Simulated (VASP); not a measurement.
# BN (a cell with a defect): single point with r2SCAN

BN (a cell with a defect):

```
CELL_PARAMETERS angstrom
7.46503 0.00000 0.00000
-3.73252 6.46491 0.00000
0.00000 0.00000 6.49548
ATOMIC_POSITIONS crystal
B 0.11394 0.22326 0.25082
B 0.21425 0.10331 0.75088
B 0.11362 0.55582 0.25083
B 0.22717 0.44595 0.75101
B 0.11340 0.88922 0.25060
B 0.21772 0.77170 0.75084
B 0.44759 0.22386 0.25075
B 0.55231 0.10294 0.75145
B 0.44744 0.55602 0.25060
B 0.44717 0.88924 0.25104
B 0.55695 0.77594 0.75156
B 0.78068 0.22321 0.25103
B 0.88758 0.11244 0.75139
B 0.77985 0.55597 0.25061
B 0.88167 0.44612 0.75069
B 0.78031 0.88925 0.25072
B 0.88257 0.77552 0.75019
N 0.11593 0.22235 0.75100
N 0.22455 0.11208 0.25075
N 0.10862 0.55208 0.75083
N 0.22444 0.44532 0.25085
N 0.11218 0.88802 0.75042
N 0.22453 0.77875 0.25083
N 0.55781 0.11218 0.25122
N 0.44291 0.56141 0.75181
N 0.55778 0.44539 0.25040
N 0.44070 0.88759 0.75145
N 0.55797 0.77892 0.25095
N 0.77082 0.22180 0.75168
N 0.89129 0.11226 0.25097
N 0.78246 0.56146 0.74900
N 0.89113 0.44538 0.25079
N 0.77932 0.89365 0.75118
N 0.89122 0.77888 0.25022
```

```
Program             : VASP 6.6.1
Task                : single point
Functional          : r2SCAN
Potentials or basis : VASP PAW PBE potentials, release 64 (B, N)
Cutoff              : 580 eV
k mesh              : 1 × 1 × 1, shifted
Occupations         : fermi-dirac, width 0.01 eV
Spin                : collinear spin
Fixed moment        : 2 μB
```

```
Pressure                                              : 3.7 GPa
Largest force                                         : 0.481 eV/Å
Net moment                                            : 2.00 μB per cell
Site moments                                          : B -0.00, +0.16, +0.01, +0.00, +0.17 (each value once); N +0.01, +0.04, -0.00, +0.06, +0.43, +0.05, +0.42 (each value once) μB
Valence electrons inside the program's atomic spheres : B 2.19, 1.97, 2.18, 1.96, 2.17, 2.12 (each value once); N 4.05, 4.07, 4.08, 3.90, 3.91, 4.09 (each value once)
```

Forces in eV/Å, atoms in the order of the input:
```
B   -0.181  0.113  0.000
B   -0.295 -0.274 -0.001
B   -0.191  0.108 -0.001
B    0.214  0.162  0.014
B   -0.180  0.081  0.001
B    0.200 -0.143  0.001
B   -0.179  0.152  0.005
B    0.447 -0.177 -0.001
B   -0.159  0.087  0.005
B   -0.162  0.097  0.001
B    0.220 -0.219 -0.009
B   -0.182  0.137 -0.002
B    0.290 -0.059 -0.005
B   -0.199  0.097 -0.005
B    0.322  0.097 -0.009
B   -0.177  0.091 -0.001
B    0.091 -0.074  0.003
N   -0.128 -0.097  0.001
N    0.186 -0.091 -0.003
N   -0.349 -0.047  0.000
N    0.178 -0.106 -0.001
N   -0.049  0.247  0.005
N    0.169 -0.104  0.000
N    0.174 -0.123 -0.007
N    0.028  0.102 -0.005
N    0.187 -0.128  0.006
N   -0.303  0.294 -0.003
N    0.162 -0.084 -0.004
N   -0.295  0.082 -0.007
N    0.168 -0.111 -0.001
N   -0.186  0.036  0.011
N    0.190 -0.129  0.000
N   -0.194  0.068  0.000
N    0.181 -0.085  0.012
```

Stress tensor (GPa, compression positive):
```
 2.03 -0.52  0.00
-0.52  7.79  0.00
 0.00  0.00  1.14
```

Run time: 60 min on 1 thread of Oxide Virtual Turin-like Processor, with other jobs on the host, peak memory 0.78 GiB.

Caveat: the k points lie up to 0.49 Å⁻¹ apart; the PAW data sets were made with another functional, which shifts forces and pressure a little; the total moment is fixed, so each spin has its own Fermi level and the state may be an excited one.
